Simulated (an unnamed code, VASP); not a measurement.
## EuH2O2 in VASP and in the unnamed code

INCAR

```
PREC = Accurate
ENCUT = 1000
EDIFF = 1E-6
ISMEAR = 0
SIGMA = 0.01
LREAL = F
LASPH = T
NELM = 200
ALGO = Normal
ISIF = 2
LWAVE = F
LCHARG = F
ISPIN = 2
MAGMOM = 7 0 0 0 0
LORBIT = 11
LMAXMIX = 6
GGA = PE
NBANDS = 28
GGA_COMPAT = F
NELMDL = -8
```

KPOINTS

```
regular mesh
0
Gamma
  1 1 1
```

Contents of POSCAR:

```
EuH2O2
1.0
    9.0800000000      0.0000000000      0.0000000000
    0.0000000000     10.6200000000      0.0000000000
    0.0000000000      0.0000000000     14.5100000000
Eu O H
1 2 2
Direct
    0.5047896500      0.5766666700      0.4928566500
    0.4992070500      0.5087994400      0.6336733300
    0.4992070500      0.4817137500      0.3606946900
    0.4955947100      0.4614049000      0.6898380400
    0.4955947100      0.4237288100      0.3101309400
```

Input for the unnamed code:

```yaml
crystal:
  lattice:
    - [9.08, 0.0, 0.0]
    - [0.0, 10.62, 0.0]
    - [0.0, 0.0, 14.51]
  atoms:
    - { symbol: Eu, position: [0.50478965, 0.57666667, 0.49285665], spin: 7.0 }
    - { symbol: O, position: [0.49920705, 0.50879944, 0.63367333] }
    - { symbol: H, position: [0.49559471, 0.4614049, 0.68983804] }
    - { symbol: O, position: [0.49920705, 0.48171375, 0.36069469] }
    - { symbol: H, position: [0.49559471, 0.42372881, 0.31013094] }
basis:
  ecutwfc: 420
  ecutrho_ratio: 4
kpoints:
  mp_grid: { grid: [1, 1, 1] }
hamiltonian:
  xc: pbe
scf:
  occupations: { method: gaussian, width: 0.01 }
output:
  forces: true
  eigenvalues: true
  populations: true
  hubbard: { sites: [{ species: Eu, l: f }] }
magnetization:
  spin_polarized: true
```

Alike in both runs: task single point; functional PBE; k mesh 1 × 1 × 1; occupations gaussian, width 0.01 eV; collinear spin.

|  | VASP | unnamed code |
| --- | --- | --- |
| version | VASP 6.6.1 | unnamed code |
| potentials or method | VASP PAW PBE potentials, release 64 (Eu, O_h, H_h) | scalar-relativistic, plane waves, PAW |
| plane-wave cutoff (eV) | 1000 | 420 |
| valence electrons in the cell | 31 | 31 |

```csv
,VASP,unnamed code,unnamed code less VASP
gap on the k mesh at the Fermi level (eV),0.34,0.37,+0.033
rms of the force components (eV/Å),0.333,0.325,-0.0082
net moment per atom (μB),1.40,1.40,0.000
size of the moment on the site where the two differ most (μB),6.61,6.47,-0.138
```

Site moments also hang on the region over which each program counts them.

Neither program's run includes spin-orbit coupling.

Cost of the runs:

- unnamed code: 22 s of wall time on 2 threads of an Intel Xeon at 2.7 GHz, started by `dft run input.yaml --threads 2 --pin off --max-ram 5120MiB --backend cpu --events-out ev --progress --plain --runs-dir out`.

Each time is that of a single run on a host shared with other jobs, which can slow it. A run may also have computed things that aren't shown. The unnamed code was a development build. These times show the scale of the cost.
